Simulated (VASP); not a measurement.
Write the native input for VASP 6.6.1 that does the following.

| Property | Result |
| --- | --- |
| Task | single point |
| Functional | PBE |
| Dispersion | D3(BJ) |
| Potentials or basis | VASP PAW PBE potentials, release 64 (Rh_pv) |
| Cutoff | 500 eV |
| k mesh | 18 × 18 × 18 |
| Occupations | gaussian, width 0.1 eV |
| Spin | no spin polarisation |
| Dipole correction | no |
| Further INCAR settings | ALGO = Normal; EDIFF = 1e-06; NBANDS = 14 |

The structure of Rh lies in POSCAR:

```
Rh
1.0
    0.0000000000      1.8967778080      1.8967778080
    1.8967778080      0.0000000000      1.8967778080
    1.8967778080      1.8967778080      0.0000000000
Rh
1
Direct
    0.0000000000      0.0000000000      0.0000000000
```

These files were run (other wordings do the same):

INCAR

```
SYSTEM = Rh
ALGO = Normal
EDIFF = 1E-6
ENCUT = 500
GGA = PE
GGA_COMPAT = .False.
ISIF = 2
ISMEAR = 0
IVDW = 12
LASPH = .True.
LCHARG = .True.
LELF = .True.
LREAL = .False.
LVHAR = .True.
LWAVE = .False.
NBANDS = 14
NELM = 120
PREC = Accurate
SIGMA = 0.1
```

KPOINTS

```
k-points
0
Gamma
  18 18 18
  0 0 0
```

Potentials or basis: VASP PAW PBE potentials, release 64 (Rh_pv).

Run with:

```sh
$ cat potpaw_PBE.64/Rh_pv/POTCAR > POTCAR
$ mpirun -np 1 vasp_std > vasp.out
```

It gave:

```
Pressure                   : 0.0 GPa
Band gap on the k mesh     : zero (an odd number of electrons rules out a gap without spin polarisation)
Dispersion energy per atom : -0.652 eV
```

Run time: 28 s on 1 thread of Intel(R) Xeon(R) Processor (Emerald Rapids), with other jobs on the host, peak memory 0.16 GiB.
